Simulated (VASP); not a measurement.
# Co (P6_3/mmc) in VASP: single point with PBE

Aim: the single point of Co with PBE.

All numbers are computed with VASP 6.6.1; they aren't measurements. Logs are shortened: lines on timing, memory, paths and dates and some standing lists are left out, and cuts for length are marked.

### Step 1. The cell of the first run

It takes space group P6_3/mmc (No. 194, hexagonal). The conventional cell has a = 2.507 Å, b = 2.507 Å, c = 4.069 Å, α = 90.00°, β = 90.00°, γ = 120.00°. Co (site symmetry -6m2) has 12 Co at 2.50 to 2.51 Å within 3.3 Å.

### Step 2. Single point, PBE, non-collinear spin, typed start

Input file INCAR:

```
PREC = Accurate
ENCUT = 600
EDIFF = 1E-6
ISMEAR = 0
SIGMA = 0.1
LREAL = F
LASPH = T
NELM = 200
ALGO = Normal
ISIF = 2
LWAVE = F
LCHARG = F
LNONCOLLINEAR = T
MAGMOM = 0 0 1.8 0 0 1.8
LORBIT = 11
LMAXMIX = 4
GGA = PE
NBANDS = 30
GGA_COMPAT = F
```

Input file KPOINTS:

```
regular mesh
0
Gamma
  4 4 2
```

Input file POSCAR:

```
Co
1.0
    2.5070000000      0.0000000000      0.0000000000
   -1.2535000000      2.1711256870      0.0000000000
    0.0000000000      0.0000000000      4.0690000000
Co
2
Direct
    0.3333333330      0.6666666670      0.2500000000
    0.6666666670      0.3333333330      0.7500000000
```

Potentials or basis: VASP PAW PBE potentials, release 64 (Co).

Launch:

```sh
> cat potpaw_PBE.64/Co/POTCAR > POTCAR
> mpirun -np 1 vasp_ncl > vasp.out
```

OUTCAR:

```text
PREC = Accurate
   ENCUT = 600
   EDIFF = 1E-6
   ISMEAR = 0
   LREAL = F
   LASPH = T
   NELM = 200
   ISIF = 2
   LNONCOLLINEAR = T
   LORBIT = 11
   GGA = PE

 ion  position               nearest neighbor table
   1  0.333  0.667  0.250-   2 2.50   2 2.50   2 2.50   2 2.50   2 2.50   2 2.50
   2  0.667  0.333  0.750-   1 2.50   1 2.50   1 2.50   1 2.50   1 2.50   1 2.50

  LATTYP: Found a hexagonal cell.
 ALAT       =     2.5070000000
 C/A-ratio  =     1.6230554448

  Lattice vectors:

 A1 = (   2.5070000000,   0.0000000000,   0.0000000000)
 A2 = (  -1.2535000000,   2.1711256870,   0.0000000000)
 A3 = (   0.0000000000,   0.0000000000,   4.0690000000)

Analysis of symmetry for initial positions (statically):
=====================================================================
 Subroutine PRICEL returns:
 Original cell was already a primitive cell.

 Routine SETGRP: Setting up the symmetry group for a
 hexagonal supercell.

 Subroutine GETGRP returns: Found 24 space group operations
 (whereof 12 operations were pure point group operations)
 out of a pool of 24 trial point group operations.

The static configuration has the point symmetry D_3d.
 The point group associated with its full space group is D_6h.

Analysis of symmetry for dynamics (positions and initial velocities):
=====================================================================
 Subroutine PRICEL returns:
 Original cell was already a primitive cell.

 Routine SETGRP: Setting up the symmetry group for a
 hexagonal supercell.

 Subroutine GETGRP returns: Found 24 space group operations
 (whereof 12 operations were pure point group operations)
 out of a pool of 24 trial point group operations.

The dynamic configuration has the point symmetry D_3d.
 The point group associated with its full space group is D_6h.

Analysis of structural, dynamic, and magnetic symmetry:
=====================================================================
 Subroutine PRICEL returns:
 Original cell was already a primitive cell.

 Routine SETGRP: Setting up the symmetry group for a
 hexagonal supercell.

 Subroutine GETGRP returns: Found 12 space group operations
 (whereof  6 operations were pure point group operations)
 out of a pool of 24 trial point group operations.

The overall configuration has the point symmetry S_6 .
 The point group associated with its full space group is C_6h.

 Subroutine INISYM returns: Found 12 space group operations
 (whereof  6 operations are pure point group operations),
 and found     1 'primitive' translations

----------------------------------------------------------------------------------------

                                     Primitive cell

  volume of cell :      22.1476

  direct lattice vectors                    reciprocal lattice vectors
     2.507000000  0.000000000  0.000000000     0.398883127  0.230295281  0.000000000
    -1.253500000  2.171125687  0.000000000     0.000000000  0.460590562  0.000000000
     0.000000000  0.000000000  4.069000000     0.000000000  0.000000000  0.245760629

  length of vectors
     2.507000000  2.507000000  4.069000000     0.460590562  0.460590562  0.245760629

  position of ions in fractional coordinates (direct lattice)
     0.333333333  0.666666667  0.250000000
     0.666666667  0.333333333  0.750000000

  ion indices of the primitive-cell ions
   primitive index   ion index
                 1           1
                 2           2

----------------------------------------------------------------------------------------

 KPOINTS: regular mesh

Automatic generation of k-mesh.
 Grid dimensions read from file:
 generate k-points for:    4    4    2

 Generating k-lattice:

  Cartesian coordinates                     Fractional coordinates (reciprocal lattice)
     0.099720782  0.057573820  0.000000000     0.250000000  0.000000000  0.000000000
     0.000000000  0.115147640  0.000000000     0.000000000  0.250000000  0.000000000
     0.000000000  0.000000000  0.122880315     0.000000000  0.000000000  0.500000000

  Length of vectors
     0.115147640  0.115147640  0.122880315

  Shift w.r.t. Gamma in fractional coordinates (k-lattice)
     0.000000000  0.000000000  0.000000000

 Subroutine IBZKPT returns following result:
 ===========================================

 Found      8 irreducible k-points:

 Following reciprocal coordinates:
            Coordinates               Weight
  0.000000  0.000000  0.000000      1.000000
  0.250000  0.000000  0.000000      6.000000
  0.500000  0.000000  0.000000      3.000000
  0.250000  0.250000  0.000000      6.000000
  0.000000  0.000000  0.500000      1.000000
  0.250000  0.000000  0.500000      6.000000
  0.500000  0.000000  0.500000      3.000000
  0.250000  0.250000  0.500000      6.000000
   k-points           NKPTS =      8   k-points in BZ     NKDIM =      8   number of bands    NBANDS=     30
   number of dos      NEDOS =    301   number of ions     NIONS =      2
   total plane-waves  NPLWV =  14400
   dimension x,y,z NGX =    20 NGY =   20 NGZ =   36
   dimension x,y,z NGXF=    40 NGYF=   40 NGZF=   72
   ions per type =               2
   NGX,Y,Z   is equivalent  to a cutoff of  13.26, 13.26, 14.71 a.u.
   NGXF,Y,Z  is equivalent  to a cutoff of  26.53, 26.53, 29.42 a.u.
 SYSTEM =  unknown system
   PREC   = accura    normal or accurate (medium, high low for compatibility)
   ISTART =      0    job   : 0-new  1-cont  2-samecut
   ICHARG =      2    charge: 1-file 2-atom 10-const
   ISPIN  =      1    spin polarized calculation?
   LNONCOLLINEAR =      T non collinear calculations
   LSORBIT =      F    spin-orbit coupling
   LASPH  =      T    aspherical Exc in radial PAW
   ENCUT  =  600.0 eV  44.10 Ry    6.64 a.u.   5.01  5.01  8.13*2*pi/ulx,y,z
   NELM   =    200;   NELMIN=  2; NELMDL= -5     # of ELM steps
   EDIFF  = 0.1E-05   stopping-criterion for ELM
   LREAL  =      F    real-space projection
   EDIFFG = 0.1E-04   stopping-criterion for IOM
   NSW    =      0    number of steps for IOM
   IBRION =     -1    ionic relax: 0-MD 1-quasi-New 2-CG
   NFREE  =      0    steps in history (QN), initial steepest desc. (CG)
   ISIF   =      2    stress and relaxation
   ISYM   =      2    0-nonsym 1-usesym 2-fastsym
   POTIM  = 0.5000    time-step for ionic-motion
   TEBEG  =    0.0;   TEEND  =   0.0 temperature during run
   PSTRESS=    0.0 pullay stress
   NELECT =      18.0000    total number of electrons
   NUPDOWN=      -1.0000    fix difference up-down
   EMIN   =  10.00;   EMAX   =-10.00  energy-range for DOS
   EFERMI =   0.00;   METHOD = LEGACY
   ISMEAR =     0;   SIGMA  =   0.10  broadening in eV -4-tet -1-fermi 0-gaus
   EFERMI_NEDOS =   21; number of points for ismear=-14 and -15
   IALGO  =     38    algorithm
   IMIX   =      4    mixing-type and parameters
     AMIX     =   0.40;   BMIX     =  1.00
     AMIX_MAG =   1.60;   BMIX_MAG =  1.00
  volume/ion in A,a.u.               =      11.07        74.73
  Fermi-wavevector in a.u.,A,eV,Ry     =   1.527765  2.887058 31.756911  2.334067
  Thomas-Fermi vector in A             =   2.635617
   LORBIT       =     11    0 simple, 1 ext, 2 COOP (PROOUT), +10 PAW based schemes
   GGA     = PE    functional components
   LHFCALC =     F    Hartree Fock is set to
   AEXX    =    0.0000 exact exchange contribution
   IVDW    =     0    specifies the selected vdW correction
   LEPSILON=     F    determine dielectric tensor
   LRPA    =     F    only Hartree local field effects (RPA)
 Gauss-broadening in eV      SIGMA  =   0.10
  energy-cutoff  :      600.00
  volume of cell :       22.15
 maximum number of plane-waves:      1498
 NGX is ok and might be reduce to    20

 number of electron      17.9999999 magnetization       0.0000000      0.0000000      3.3739471

 number of electron      17.9999999 magnetization      -0.0000000     -0.0000000      3.3741717

 number of electron      17.9999999 magnetization      -0.0000000      0.0000000      3.3741631

 Free energy of the ion-electron system (eV)
  ---------------------------------------------------
  ext. energy  EPLUGINS =         0.00000000
  ---------------------------------------------------
  free energy    TOTEN  =       -14.03845654 eV

  energy without entropy =      -14.02849624  energy(sigma->0) =      -14.03347639

 E-fermi :   9.9937     XC(G=0): -13.2758

 val. band max:        9.9086346363   @ k =   0.0000   0.0000   0.0000
 cond. band min:      10.0079919867   @ k =   0.5000   0.0000   0.5000
 fundamental gap:      0.0993573504
 Fermi energy:         9.9937092306

 k-point     1 :       0.0000    0.0000    0.0000
  band No.  band energies     occupation
      1       1.1508      1.00000
      2       1.2081      1.00000
      3       4.9173      1.00000
      4       5.9593      1.00000
      5       7.3649      1.00000
      6       7.4349      1.00000
[... 22 lines left out ...]
     29      34.1994      0.00000
     30      34.1994      0.00000

 k-point     2 :       0.2500    0.0000    0.0000
  band No.  band energies     occupation
      1       3.1387      1.00000
      2       3.2431      1.00000
      3       5.7048      1.00000
      4       6.5673      1.00000
      5       6.7793      1.00000
      6       6.9659      1.00000
[... 22 lines left out ...]
     29      27.7013      0.00000
     30      28.0228      0.00000

 k-point     3 :       0.5000    0.0000    0.0000
  band No.  band energies     occupation
      1       5.3205      1.00000
      2       5.3235      1.00000
      3       5.6558      1.00000
      4       6.2511      1.00000
      5       6.5739      1.00000
      6       6.8981      1.00000
[... 22 lines left out ...]
     29      22.5055      0.00000
     30      23.1028      0.00000

 k-point     4 :       0.2500    0.2500    0.0000
  band No.  band energies     occupation
      1       5.6458      1.00000
      2       5.8816      1.00000
      3       6.1613      1.00000
      4       6.2201      1.00000
      5       6.2252      1.00000
      6       7.1373      1.00000
[... 22 lines left out ...]
     29      20.1631      0.00000
     30      20.6602      0.00000

 k-point     5 :       0.0000    0.0000    0.5000
  band No.  band energies     occupation
      1       3.3564      1.00000
      2       3.3564      1.00000
      3       3.4797      1.00000
      4       3.4797      1.00000
      5       7.0741      1.00000
      6       7.0741      1.00000
[... 22 lines left out ...]
     29      32.2737      0.00000
     30      32.2737      0.00000

 k-point     6 :       0.2500    0.0000    0.5000
  band No.  band energies     occupation
      1       4.7727      1.00000
      2       4.7727      1.00000
      3       5.0946      1.00000
      4       5.0946      1.00000
      5       6.5849      1.00000
      6       6.5849      1.00000
[... 22 lines left out ...]
     29      26.4179      0.00000
     30      26.4179      0.00000

 k-point     7 :       0.5000    0.0000    0.5000
  band No.  band energies     occupation
      1       5.1168      1.00000
      2       5.1168      1.00000
      3       6.1698      1.00000
      4       6.1698      1.00000
      5       6.2994      1.00000
      6       6.2994      1.00000
[... 22 lines left out ...]
     29      28.0634      0.00000
     30      28.0634      0.00000

 k-point     8 :       0.2500    0.2500    0.5000
  band No.  band energies     occupation
      1       5.7125      1.00000
      2       5.7125      1.00000
      3       6.6984      1.00000
      4       6.6984      1.00000
      5       6.7382      1.00000
      6       6.7382      1.00000
[... 22 lines left out ...]
     29      21.2711      0.00000
     30      21.2711      0.00000

------------------------ aborting loop because EDIFF is reached ----------------------------------------

  FORCE on cell =-STRESS in cart. coord.  units (eV):
  Direction    XX          YY          ZZ          XY          YZ          ZX
  --------------------------------------------------------------------------------------
  -------------------------------------------------------------------------------------
  Total       -0.6228604     -0.6228604     -0.1210847      0.0000001      0.0000000      0.0000000
  in kB      -45.0582461    -45.0582461     -8.7593706      0.0000081      0.0000000      0.0000000
  external PRESSURE =     -32.9586209 kB  Pullay stress =       0.0000000 kB

 VOLUME and BASIS-vectors are now :
 -----------------------------------------------------------------------------
  energy-cutoff  :      600.00
  volume of cell :       22.15
      direct lattice vectors                 reciprocal lattice vectors
     2.507000000  0.000000000  0.000000000     0.398883127  0.230295281  0.000000000
    -1.253500000  2.171125687  0.000000000     0.000000000  0.460590562  0.000000000
     0.000000000  0.000000000  4.069000000     0.000000000  0.000000000  0.245760629

 POSITION                                       TOTAL-FORCE (eV/Angst)
 -----------------------------------------------------------------------------------
     -0.00000      1.44742      1.01725        -0.000000     -0.000000     -0.000000
      1.25350      0.72371      3.05175         0.000000      0.000000      0.000000
 -----------------------------------------------------------------------------------
    total drift:                               -0.000000      0.000000     -0.000000

  FREE ENERGIE OF THE ION-ELECTRON SYSTEM (eV)
  ---------------------------------------------------
  free  energy   TOTEN  =       -14.0384565385 eV

  energy  without entropy=      -14.0284962429  energy(sigma->0) =      -14.03347639

 total charge

# of ion       s       p       d       tot
------------------------------------------
    1        0.484   0.489   7.266   8.239
    2        0.484   0.489   7.266   8.239
--------------------------------------------------
tot          0.967   0.977  14.533  16.477

 magnetization (x)

# of ion       s       p       d       tot
------------------------------------------
    1        0.000   0.000  -0.000  -0.000
    2        0.000   0.000   0.000   0.000
--------------------------------------------------
tot          0.000   0.000  -0.000  -0.000

 magnetization (y)

# of ion       s       p       d       tot
------------------------------------------
    1       -0.000   0.000  -0.000  -0.000
    2        0.000  -0.000  -0.000  -0.000
--------------------------------------------------
tot         -0.000  -0.000  -0.000  -0.000

 magnetization (z)

# of ion       s       p       d       tot
------------------------------------------
    1       -0.011  -0.035   1.747   1.701
    2       -0.011  -0.035   1.747   1.701
--------------------------------------------------
tot         -0.022  -0.071   3.494   3.401
```

Run time: 73 s. Hardware: 1 thread of Intel Xeon 8481C, shared host; peak memory 0.21 GiB.

Results:

```
Free energy                                           : -14.0385 eV
Pressure                                              : -3.3 GPa
Band gap on the k mesh                                : zero (bands 18 and 19 overlap by 2.14 eV)
Net moment                                            : 3.37 μB per cell
Valence electrons inside the program's atomic spheres : Co 8.24
```

Moments on the atoms (μB; x, y, z):
```
Co  0.00 0.00 1.70
Co  0.00 0.00 1.70
```

Caveat: the k points lie up to 0.77 Å⁻¹ apart, too coarse for converged energies and pressures of a metal.

The gap in the log of VASP goes by the Fermi energy; the results here count the filled bands.